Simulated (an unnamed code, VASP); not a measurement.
## One calculation of GaSb2, two programs

File INCAR:

```
PREC = Accurate
ENCUT = 520
EDIFF = 1E-6
ISMEAR = 0
SIGMA = 0.1
LREAL = False
LASPH = True
NELM = 100
ALGO = Normal
ISIF = 2
LWAVE = False
LCHARG = False
GGA = PE
NBANDS = 32
```

KPOINTS

```
regular mesh
0
Gamma
  4 4 4
```

File POSCAR:

```
GaSb2
1.0
    5.4916553821      0.0000000000      0.0000000000
    0.0000000000      5.4916553821      0.0000000000
    0.0000000000      0.0000000000      5.4916553821
Ga Sb
2 4
Direct
    0.0000000000      0.0000000000      0.0000000000
    0.5000000000      0.5000000000      0.5000000000
    0.2500000000      0.2500000000      0.2500000000
    0.2500000000      0.7500000000      0.7500000000
    0.7500000000      0.7500000000      0.2500000000
    0.7500000000      0.2500000000      0.7500000000
```

Input for the unnamed code:

```yaml
crystal:
  lattice:
    - [5.4916553821, 0.0, 0.0]
    - [0.0, 5.4916553821, 0.0]
    - [0.0, 0.0, 5.4916553821]
  atoms:
    - { symbol: Ga, position: [0.0, 0.0, 0.0] }
    - { symbol: Ga, position: [0.5, 0.5, 0.5] }
    - { symbol: Sb, position: [0.25, 0.25, 0.25] }
    - { symbol: Sb, position: [0.25, 0.75, 0.75] }
    - { symbol: Sb, position: [0.75, 0.75, 0.25] }
    - { symbol: Sb, position: [0.75, 0.25, 0.75] }
basis:
  ecutwfc: 420
kpoints:
  mp_grid: { grid: [4, 4, 4] }
hamiltonian:
  xc: pbe
scf:
  occupations: { method: gaussian, width: 0.1 }
  lower_state_search: "off"
output:
  forces: true
  stress: true
  eigenvalues: true
```

Alike in both runs: task single point; functional PBE; k mesh 4 × 4 × 4; occupations gaussian, width 0.1 eV; no spin polarisation.

|  | VASP | unnamed code |
| --- | --- | --- |
| version | VASP 6.6.1 | unnamed code |
| potentials or method | VASP PAW PBE potentials, release 64 (Ga_d, Sb) | scalar-relativistic, plane waves, PAW |
| plane-wave cutoff (eV) | 520 | 420 |
| valence electrons in the cell | 46 | 86 |

```tsv
	VASP	unnamed code	unnamed code less VASP
gap on the k mesh at the Fermi level (eV)	none	none	-
pressure (GPa)	13.3	13.3	+0.03
```

A gap of «none» marks a metal or a gap that the smearing closes. The functional is the same, so the differences come from potentials, cutoffs and numerics. VASP's potentials hold 46 valence electrons a cell and the unnamed code's 86, so a difference there can come from the potentials and not from the codes.

Spin-orbit coupling is off throughout.

Time and hardware:

|  | unnamed code | VASP |
| --- | --- | --- |
| wall time | 3.4 s | not given |
| run on | 1 thread | 1 core |
| processor | Intel Xeon 6975P-C (Granite Rapids) | Intel Xeon 8259CL |
| launch command | `dft run input.yaml --threads 1 --pin off --max-ram 2560MiB --backend cpu --events-out ev --progress --plain --runs-dir out` | `mpirun -np 1 vasp_std > vasp.out` |

Each run was timed once on a host shared with other jobs, which can slow it. A time includes anything else that the run computed. The unnamed code was a development build. These times show the scale of the cost.
